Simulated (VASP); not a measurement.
A run of VASP 6.6.1 is set up as follows.

INCAR

```
SYSTEM = BC5
PREC = Accurate
ENCUT = 600
EDIFF = 1E-6
ISMEAR = 0
SIGMA = 0.1
LREAL = .FALSE.
LASPH = .TRUE.
NELM = 200
ALGO = Normal
ISIF = 2
LWAVE = .FALSE.
LCHARG = .FALSE.
ISPIN = 2
MAGMOM = 0 1 1 1 1 1
LORBIT = 11
GGA = PE
NBANDS = 24
GGA_COMPAT = .FALSE.
```

File KPOINTS:

```
Automatic mesh
0
G
  4 4 4
  0 0 0
```

POSCAR

```
BC5
1.0
    0.0000000000      3.2628756500      3.2628756500
    3.2628756500      0.0000000000      3.2628756500
    3.2628756500      3.2628756500      0.0000000000
B C
1 5
Direct
    0.0000000000      0.0000000000      0.0000000000
    0.3750000000      0.3750000000      0.8750000000
    0.3750000000      0.8750000000      0.3750000000
    0.8750000000      0.3750000000      0.3750000000
    0.3750000000      0.3750000000      0.3750000000
    0.7500000000      0.7500000000      0.7500000000
```

Potentials or basis: VASP PAW PBE potentials, release 64 (B, C).

Command:

```sh
$ cat potpaw_PBE.64/B/POTCAR potpaw_PBE.64/C/POTCAR > POTCAR
$ mpirun -np 1 vasp_std > vasp.out
```

(1) Estimate the pressure.

(2) What does it give for the net moment?

## Answers

(1) -27.0 GPa.

(2) 0.00 μB per cell.

Caveat: the k points lie up to 0.42 Å⁻¹ apart.

Cost: the PBE single point behind this (6 atoms in its input) needed 98 s of wall time on one MPI rank of Intel Xeon 8481C. The host was shared with other jobs, which can slow a run.
